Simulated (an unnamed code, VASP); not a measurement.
One calculation of Zr2SbH, two programs

INCAR

```
PREC     = Accurate       # precision mode
ENCUT    = 520            # plane-wave cutoff, eV
EDIFF    = 1E-6           # SCF threshold, eV
ISMEAR   = 0              # smearing method
SIGMA    = 0.1            # smearing width, eV
LREAL    = False          # projectors in reciprocal space
LASPH    = True           # aspherical terms in the spheres
NELM     = 80             # most SCF steps
ALGO     = Fast           # electronic algorithm
ISIF     = 2              # what is computed and relaxed
LWAVE    = False          # write WAVECAR
LCHARG   = False          # write CHGCAR
GGA      = PE             # functional
NBANDS   = 40             # bands
```

Contents of KPOINTS:

```
Automatic mesh
0
Gamma
  6 6 2
```

File POSCAR:

```
Zr2SbH
1.0
    3.3331179089      0.0000000000      0.0000000000
    1.5675011844      3.2046404518      0.0000000000
    1.1578155034      0.4526477644     13.6923332021
Zr Sb H
4 2 2
Direct
    0.8121831033      0.3491982119      0.5770513753
    0.2450375619      0.8168728509      0.0775936033
    0.7248959363      0.2948195530      0.8935056606
    0.1605666690      0.7652874531      0.3953680872
    0.4462877101      0.9555450553      0.7343333716
    0.8667860256      0.4231156728      0.2360292121
    0.5929174281      0.1854093268      0.0408877145
    0.1513255657      0.7097518762      0.5452309754
```

Input for the unnamed code:

```yaml
crystal:
  lattice:
    - [3.3331179089, 0.0, 0.0]
    - [1.5675011844, 3.2046404518, 0.0]
    - [1.1578155034, 0.4526477644, 13.6923332021]
  atoms:
    - { symbol: Zr, position: [0.8121831033, 0.3491982119, 0.5770513753] }
    - { symbol: Zr, position: [0.2450375619, 0.8168728509, 0.0775936033] }
    - { symbol: Zr, position: [0.7248959363, 0.294819553, 0.8935056606] }
    - { symbol: Zr, position: [0.160566669, 0.7652874531, 0.3953680872] }
    - { symbol: Sb, position: [0.4462877101, 0.9555450553, 0.7343333716] }
    - { symbol: Sb, position: [0.8667860256, 0.4231156728, 0.2360292121] }
    - { symbol: H, position: [0.5929174281, 0.1854093268, 0.0408877145] }
    - { symbol: H, position: [0.1513255657, 0.7097518762, 0.5452309754] }
basis:
  ecutwfc: 420
kpoints:
  mp_grid: { grid: [6, 6, 2] }
hamiltonian:
  xc: pbe
scf:
  occupations: { method: gaussian, width: 0.1 }
  lower_state_search: "off"
output:
  forces: true
  stress: true
  eigenvalues: true
```

Change from the starting cell: the structure that the rattled cell fell into.

Alike in both runs: task single point; functional PBE; k mesh 6 × 6 × 2; occupations gaussian, width 0.1 eV; no spin polarisation.

```csv
,VASP,unnamed code
version,VASP 6.6.1,unnamed code
potentials or method,"VASP PAW PBE potentials, release 64 (Zr_sv, Sb, H)","scalar-relativistic, plane waves, PAW"
plane-wave cutoff (eV),520,420
valence electrons in the cell,60,80
```

The unnamed code gave:

```
gap on the k mesh at the Fermi level (eV)                     : none
pressure (GPa)                                                : 0.4
traceless stress, the component that is largest in VASP (GPa) : -0.67
rms of the force components (eV/Å)                            : 0.046
```

**Question.** Estimate VASP's values.

**Answer.** gap on the k mesh at the Fermi level (eV): none; pressure (GPa): 0.4; traceless stress, the component that is largest in VASP (GPa): -0.69; rms of the force components (eV/Å): 0.047.

Atom by atom the forces differ by 0.003 eV/Å (rms over components). A gap of «none» marks a metal or a gap that the smearing closes. VASP's potentials hold 60 valence electrons a cell and the unnamed code's 80, so a difference there can come from the potentials and not from the codes.

Spin-orbit coupling is off throughout.

How long it took:

- unnamed code: 21 s of wall time on 1 thread of an Arm Neoverse V2, started by `dft run input.yaml --threads 1 --pin off --max-ram 2048MiB --backend cpu --events-out ev --progress --plain --runs-dir out`.

Each time is that of a single run on a shared host, so it is rough. A run may also have computed things that aren't shown. The unnamed code was a development build.
